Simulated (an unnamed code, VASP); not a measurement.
# C: VASP beside the unnamed code

```
CELL_PARAMETERS angstrom
1.22263 -2.11712 0.00000
1.22263 2.11712 0.00000
0.00000 0.00000 6.72889
ATOMIC_POSITIONS crystal
C 0.08327 0.91673 0.75002
C 0.58327 0.41673 0.24998
C 0.91673 0.08327 0.24998
C 0.41673 0.58327 0.75002
```

Alike in both runs: functional LDA; k mesh 11 × 11 × 4; occupations fermi-dirac, width 0.15 eV; no spin polarisation.

The unnamed code relaxed the structure, and its values are those at the end. VASP's run is a single point on that final structure, the one shown.

```csv
,VASP,unnamed code
version,VASP 6.6.1,unnamed code
potentials or method,"VASP PAW LDA potentials, release 64 (C), cutoff 520 eV","plane waves, PAW"
valence electrons in the cell,16,16
```

|  | VASP | unnamed code | unnamed code less VASP |
| --- | --- | --- | --- |
| pressure (GPa) | 0.8 | 0.0 | -0.79 |

LDA's correlation is that of Perdew and Zunger in VASP and of Perdew and Wang (1992) in the unnamed code.
